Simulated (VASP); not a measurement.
# V (Im-3m) in VASP: notebook

The runs below take V through single point, with PBE.

Everything below comes from runs of VASP 6.6.1. Logs are shortened: lines on timing, memory, paths and dates and some standing lists are left out, and cuts for length are marked.

## (1) The cell of the first run

It takes space group Im-3m (No. 229, cubic). The conventional cell has a = 2.998 Å, b = 2.998 Å, c = 2.998 Å, α = 90.00°, β = 90.00°, γ = 90.00°. Within 3.4 Å of V (site symmetry m-3m) lie 14 V at 2.60 to 3.00 Å.

## (2) Single point, PBE, collinear spin, ferromagnetic start

INCAR

```
SYSTEM = V
ALGO = Normal
EDIFF = 1E-6
ENCUT = 520
GGA = PE
ISIF = 2
ISMEAR = -1
ISPIN = 2
LASPH = .TRUE.
LCHARG = .TRUE.
LELF = .TRUE.
LMAXMIX = 4
LORBIT = 11
LREAL = .FALSE.
LVHAR = .TRUE.
LWAVE = .FALSE.
MAGMOM = 1.5
NBANDS = 16
NELM = 150
PREC = Accurate
SIGMA = 0.05
```

KPOINTS

```
k-points
0
G
  16 16 16
  0 0 0
```

POSCAR

```
V
1.0
   -1.4988666745      1.4988666745      1.4988666745
    1.4988666745     -1.4988666745      1.4988666745
    1.4988666745      1.4988666745     -1.4988666745
V
1
Direct
    0.0000000000      0.0000000000      0.0000000000
```

Potentials or basis: VASP PAW PBE potentials, release 64 (V_sv).

Started as:

```bash
$ cat potpaw_PBE.64/V_sv/POTCAR > POTCAR
$ mpirun -np 1 vasp_std > vasp.out
```

OUTCAR:

```text
SYSTEM = V
   EDIFF = 1E-6
   ENCUT = 520
   GGA = PE
   ISIF = 2
   ISMEAR = -1
   ISPIN = 2
   LASPH = .TRUE.
   LORBIT = 11
   LREAL = .FALSE.
   NELM = 150
   PREC = Accurate

 ion  position               nearest neighbor table
   1  0.000  0.000  0.000-

  LATTYP: Found a body centered cubic cell.
 ALAT       =     2.9977333490

  Lattice vectors:

 A1 = (  -1.4988666745,   1.4988666745,   1.4988666745)
 A2 = (   1.4988666745,  -1.4988666745,   1.4988666745)
 A3 = (   1.4988666745,   1.4988666745,  -1.4988666745)

Analysis of symmetry for initial positions (statically):
=====================================================================
 Subroutine PRICEL returns:
 Original cell was already a primitive cell.

 Routine SETGRP: Setting up the symmetry group for a
 body centered cubic supercell.

 Subroutine GETGRP returns: Found 48 space group operations
 (whereof 48 operations were pure point group operations)
 out of a pool of 48 trial point group operations.

The static configuration has the point symmetry O_h .

Analysis of symmetry for dynamics (positions and initial velocities):
=====================================================================
 Subroutine PRICEL returns:
 Original cell was already a primitive cell.

 Routine SETGRP: Setting up the symmetry group for a
 body centered cubic supercell.

 Subroutine GETGRP returns: Found 48 space group operations
 (whereof 48 operations were pure point group operations)
 out of a pool of 48 trial point group operations.

The dynamic configuration has the point symmetry O_h .

Analysis of structural, dynamic, and magnetic symmetry:
=====================================================================
 Subroutine PRICEL returns:
 Original cell was already a primitive cell.

 Routine SETGRP: Setting up the symmetry group for a
 body centered cubic supercell.

 Subroutine GETGRP returns: Found 48 space group operations
 (whereof 48 operations were pure point group operations)
 out of a pool of 48 trial point group operations.

The overall configuration has the point symmetry O_h .

 Subroutine INISYM returns: Found 48 space group operations
 (whereof 48 operations are pure point group operations),
 and found     1 'primitive' translations

----------------------------------------------------------------------------------------

                                     Primitive cell

  volume of cell :      13.4694

  direct lattice vectors                    reciprocal lattice vectors
    -1.498866675  1.498866675  1.498866675     0.000000000  0.333585374  0.333585374
     1.498866675 -1.498866675  1.498866675     0.333585374  0.000000000  0.333585374
     1.498866675  1.498866675 -1.498866675     0.333585374  0.333585374  0.000000000

  length of vectors
     2.596113234  2.596113234  2.596113234     0.471760960  0.471760960  0.471760960

  position of ions in fractional coordinates (direct lattice)
     0.000000000  0.000000000  0.000000000

  ion indices of the primitive-cell ions
   primitive index   ion index
                 1           1

----------------------------------------------------------------------------------------

 KPOINTS: k-points

Automatic generation of k-mesh.
 Grid dimensions read from file:
 generate k-points for:   16   16   16

 Generating k-lattice:

  Cartesian coordinates                     Fractional coordinates (reciprocal lattice)
     0.000000000  0.020849086  0.020849086     0.062500000  0.000000000  0.000000000
     0.020849086  0.000000000  0.020849086     0.000000000  0.062500000  0.000000000
     0.020849086  0.020849086  0.000000000     0.000000000  0.000000000  0.062500000

  Length of vectors
     0.029485060  0.029485060  0.029485060

  Shift w.r.t. Gamma in fractional coordinates (k-lattice)
     0.000000000  0.000000000  0.000000000

 Subroutine IBZKPT returns following result:
 ===========================================

 Found    145 irreducible k-points:

 Following reciprocal coordinates:
            Coordinates               Weight
  0.000000  0.000000  0.000000      1.000000
  0.062500  0.000000  0.000000     12.000000
  0.125000  0.000000  0.000000     12.000000
  0.187500  0.000000  0.000000     12.000000
  0.250000  0.000000  0.000000     12.000000
  0.312500  0.000000  0.000000     12.000000
[... 16 lines left out ...]
  0.187500  0.187500  0.000000     24.000000
  0.250000  0.187500 -0.000000     48.000000
 [... further k-points ...]
   k-points           NKPTS =    145   k-points in BZ     NKDIM =    145   number of bands    NBANDS=     16
   number of dos      NEDOS =    301   number of ions     NIONS =      1
   total plane-waves  NPLWV =   8000
   dimension x,y,z NGX =    20 NGY =   20 NGZ =   20
   dimension x,y,z NGXF=    40 NGYF=   40 NGZF=   40
   ions per type =               1
   NGX,Y,Z   is equivalent  to a cutoff of  12.81, 12.81, 12.81 a.u.
   NGXF,Y,Z  is equivalent  to a cutoff of  25.61, 25.61, 25.61 a.u.
 SYSTEM =  V
   PREC   = accura    normal or accurate (medium, high low for compatibility)
   ISTART =      0    job   : 0-new  1-cont  2-samecut
   ICHARG =      2    charge: 1-file 2-atom 10-const
   ISPIN  =      2    spin polarized calculation?
   LNONCOLLINEAR =      F non collinear calculations
   LSORBIT =      F    spin-orbit coupling
   LASPH  =      T    aspherical Exc in radial PAW
   ENCUT  =  520.0 eV  38.22 Ry    6.18 a.u.   4.83  4.83  4.83*2*pi/ulx,y,z
   NELM   =    150;   NELMIN=  2; NELMDL= -5     # of ELM steps
   EDIFF  = 0.1E-05   stopping-criterion for ELM
   LREAL  =      F    real-space projection
   EDIFFG = 0.1E-04   stopping-criterion for IOM
   NSW    =      0    number of steps for IOM
   IBRION =     -1    ionic relax: 0-MD 1-quasi-New 2-CG
   NFREE  =      0    steps in history (QN), initial steepest desc. (CG)
   ISIF   =      2    stress and relaxation
   ISYM   =      2    0-nonsym 1-usesym 2-fastsym
   POTIM  = 0.5000    time-step for ionic-motion
   TEBEG  =    0.0;   TEEND  =   0.0 temperature during run
   PSTRESS=    0.0 pullay stress
   NELECT =      13.0000    total number of electrons
   NUPDOWN=      -1.0000    fix difference up-down
   EMIN   =  10.00;   EMAX   =-10.00  energy-range for DOS
   EFERMI =   0.00;   METHOD = LEGACY
   ISMEAR =    -1;   SIGMA  =   0.05  broadening in eV -4-tet -1-fermi 0-gaus
   EFERMI_NEDOS =   21; number of points for ismear=-14 and -15
   IALGO  =     38    algorithm
   IMIX   =      4    mixing-type and parameters
     AMIX     =   0.40;   BMIX     =  1.00
     AMIX_MAG =   1.60;   BMIX_MAG =  1.00
  volume/ion in A,a.u.               =      13.47        90.90
  Fermi-wavevector in a.u.,A,eV,Ry     =   1.617855  3.057303 35.612638  2.617455
  Thomas-Fermi vector in A             =   2.712212
   LORBIT       =     11    0 simple, 1 ext, 2 COOP (PROOUT), +10 PAW based schemes
   GGA     = PE    functional components
   LHFCALC =     F    Hartree Fock is set to
   AEXX    =    0.0000 exact exchange contribution
   IVDW    =     0    specifies the selected vdW correction
   LEPSILON=     F    determine dielectric tensor
   LRPA    =     F    only Hartree local field effects (RPA)
 spin polarized calculation
  energy-cutoff  :      520.00
  volume of cell :       13.47
 maximum number of plane-waves:       378
   NGX =  9   NGY =  9   NGZ =  9

 number of electron      12.9999990 magnetization       0.0000831

 Free energy of the ion-electron system (eV)
  ---------------------------------------------------
  ext. energy  EPLUGINS =         0.00000000
  ---------------------------------------------------
  free energy    TOTEN  =        -8.99692308 eV

  energy without entropy =       -8.98040014  energy(sigma->0) =       -8.98866161

 E-fermi :   9.7074     XC(G=0): -12.9055

 val. band max:        9.6977930146   @ k =   0.3750   0.1875   0.0000
 cond. band min:       9.7142963755   @ k =  -0.2500   0.2500   0.1250
 fundamental gap:      0.0165033609
 Fermi energy:         9.7074185688

 spin component 1

 k-point     1 :       0.0000    0.0000    0.0000
  band No.  band energies     occupation
      1     -54.0181      1.00000
      2     -27.3186      1.00000
      3     -27.3186      1.00000
      4     -27.3186      1.00000
      5       3.1205      1.00000
      6      10.1154      0.00029
[... 8 lines left out ...]
     15      37.2401      0.00000
     16      41.5011      0.00000

 k-point     2 :       0.0625    0.0000    0.0000
  band No.  band energies     occupation
      1     -54.0107      1.00000
      2     -27.3544      1.00000
      3     -27.3295      1.00000
      4     -27.3189      1.00000
      5       3.2785      1.00000
      6      10.0481      0.00110
[... 8 lines left out ...]
     15      37.5306      0.00000
     16      39.8353      0.00000
[... 387 lines left out ...]
      5       6.4148      1.00000
      6       8.9707      1.00000
[... 8 lines left out ...]
     15      36.7543      0.00000
     16      40.0589      0.00000

 k-point    24 :       0.2500    0.1875   -0.0000
  band No.  band energies     occupation
      1     -53.8436      1.00000
      2     -28.0197      1.00000
      3     -27.6027      1.00000
      4     -27.3940      1.00000
      5       7.0337      1.00000
      6       8.7430      1.00000
[... 8 lines left out ...]
     15      36.9102      0.00000
     16      40.7410      0.00000

 [... further k-points ...]

 spin component 2

 k-point     1 :       0.0000    0.0000    0.0000
  band No.  band energies     occupation
      1     -54.0180      1.00000
      2     -27.3186      1.00000
      3     -27.3186      1.00000
      4     -27.3186      1.00000
      5       3.1206      1.00000
      6      10.1155      0.00029
[... 8 lines left out ...]
     15      37.2402      0.00000
     16      41.5011      0.00000

 k-point     2 :       0.0625    0.0000    0.0000
  band No.  band energies     occupation
      1     -54.0106      1.00000
      2     -27.3543      1.00000
      3     -27.3295      1.00000
      4     -27.3188      1.00000
      5       3.2785      1.00000
      6      10.0482      0.00110
[... 8 lines left out ...]
     15      37.5306      0.00000
     16      39.8354      0.00000
[... 387 lines left out ...]
      5       6.4148      1.00000
      6       8.9708      1.00000
[... 8 lines left out ...]
     15      36.7543      0.00000
     16      40.0590      0.00000

 k-point    24 :       0.2500    0.1875   -0.0000
  band No.  band energies     occupation
      1     -53.8435      1.00000
      2     -28.0196      1.00000
      3     -27.6027      1.00000
      4     -27.3940      1.00000
      5       7.0337      1.00000
      6       8.7431      1.00000
[... 8 lines left out ...]
     15      36.9102      0.00000
     16      40.7411      0.00000

 [... further k-points ...]

------------------------ aborting loop because EDIFF is reached ----------------------------------------

  FORCE on cell =-STRESS in cart. coord.  units (eV):
  Direction    XX          YY          ZZ          XY          YZ          ZX
  --------------------------------------------------------------------------------------
  -------------------------------------------------------------------------------------
  Total        0.0223710      0.0223710      0.0223710      0.0000000     -0.0000000      0.0000000
  in kB        2.6610087      2.6610087      2.6610087      0.0000000     -0.0000000      0.0000000
  external PRESSURE =       2.6610087 kB  Pullay stress =       0.0000000 kB

 VOLUME and BASIS-vectors are now :
 -----------------------------------------------------------------------------
  energy-cutoff  :      520.00
  volume of cell :       13.47
      direct lattice vectors                 reciprocal lattice vectors
    -1.498866675  1.498866675  1.498866675     0.000000000  0.333585374  0.333585374
     1.498866675 -1.498866675  1.498866675     0.333585374  0.000000000  0.333585374
     1.498866675  1.498866675 -1.498866675     0.333585374  0.333585374  0.000000000

 POSITION                                       TOTAL-FORCE (eV/Angst)
 -----------------------------------------------------------------------------------
      0.00000      0.00000      0.00000         0.000000      0.000000     -0.000000
 -----------------------------------------------------------------------------------
    total drift:                                0.000000     -0.000000      0.000000

  FREE ENERGIE OF THE ION-ELECTRON SYSTEM (eV)
  ---------------------------------------------------
  free  energy   TOTEN  =        -8.9969230773 eV

  energy  without entropy=       -8.9804001418  energy(sigma->0) =       -8.98866161

 total charge

# of ion       s       p       d       tot
------------------------------------------
    1        2.341   6.223   3.086  11.650

 magnetization (x)

# of ion       s       p       d       tot
------------------------------------------
    1        0.000   0.000   0.000   0.000
```

It took 1.8 min on 1 thread of Intel Xeon 8259CL, shared host; peak memory 0.17 GiB.

Results:

| Item | Value |
| --- | --- |
| Free energy | -8.9969 eV |
| Pressure | 0.3 GPa |
| Net moment | 0.00 μB per cell |
| Valence electrons inside the program's atomic spheres | V 11.65 |

Levels at points of the mesh, in eV from the Fermi level:
Spin up:
```csv
k point,band 3,band 4,band 5,band 6,band 7,band 8,band 9,band 10
"(0.00, 0.00, 0.00)",-37.03,-37.03,-6.59,0.41,0.41,0.41,2.42,2.42
"(0.50, 0.00, 0.00)",-37.31,-37.03,-3.17,-1.13,1.64,2.42,2.78,4.11
"(0.50, 0.50, 0.50)",-37.64,-37.64,-2.99,-2.99,3.72,3.72,3.72,10.20
```
Spin down:
```
           k point  band 3  band 4  band 5  band 6  band 7  band 8  band 9  band 10
(0.00, 0.00, 0.00)  -37.03  -37.03   -6.59    0.41    0.41    0.41    2.42     2.42
(0.50, 0.00, 0.00)  -37.31  -37.03   -3.17   -1.13    1.64    2.42    2.78     4.11
(0.50, 0.50, 0.50)  -37.64  -37.64   -2.99   -2.99    3.72    3.72    3.72    10.20
```

Caveat: the moments typed at the start vanished in this run.

## (3) Single point, PBE, collinear spin, ferromagnetic start

INCAR

```
PREC = Accurate ; ENCUT = 520
EDIFF = 1E-7 ; ISMEAR = -1
SIGMA = 0.05 ; LREAL = F
LASPH = T ; NELM = 150
ALGO = Normal ; ISIF = 2
LWAVE = F ; LCHARG = F
ISPIN = 2 ; MAGMOM = 1.5
LORBIT = 11 ; LMAXMIX = 4
GGA = PE ; NBANDS = 16
```

KPOINTS

```
regular mesh
0
Gamma
  16 16 16
```

POSCAR is that of step 2.

Potentials or basis: VASP PAW PBE potentials, release 64 (V_sv).

Started as:

```bash
$ cat potpaw_PBE.64/V_sv/POTCAR > POTCAR
$ mpirun -np 1 vasp_std > vasp.out
```

Run time: 1.9 min. Hardware: 1 thread of Intel Xeon 8259CL, shared host; peak memory 0.16 GiB.

The run converged. Its results:

```
Free energy                                           : -8.9969 eV
Pressure                                              : 0.3 GPa
Net moment                                            : 0.00 μB per cell
Valence electrons inside the program's atomic spheres : V 11.65
```

Levels at points of the mesh, in eV from the Fermi level:
Spin up:
```csv
k point,band 3,band 4,band 5,band 6,band 7,band 8,band 9,band 10
"(0.00, 0.00, 0.00)",-37.03,-37.03,-6.59,0.41,0.41,0.41,2.42,2.42
"(0.50, 0.00, 0.00)",-37.31,-37.03,-3.17,-1.13,1.64,2.42,2.78,4.11
"(0.50, 0.50, 0.50)",-37.64,-37.64,-2.99,-2.99,3.72,3.72,3.72,10.20
```
Spin down:
```
           k point  band 2  band 3  band 4  band 5  band 6  band 7  band 8  band 9  band 10  band 11
(0.00, 0.00, 0.00)  -37.03  -37.03  -37.03   -6.59    0.41    0.41    0.41    2.42     2.42    20.49
(0.50, 0.00, 0.00)  -37.92  -37.31  -37.03   -3.17   -1.13    1.64    2.42    2.78     4.11    10.17
(0.50, 0.50, 0.50)  -37.64  -37.64  -37.64   -2.99   -2.99    3.72    3.72    3.72    10.20    10.20
```

Caveat: the moments typed at the start vanished in this run.
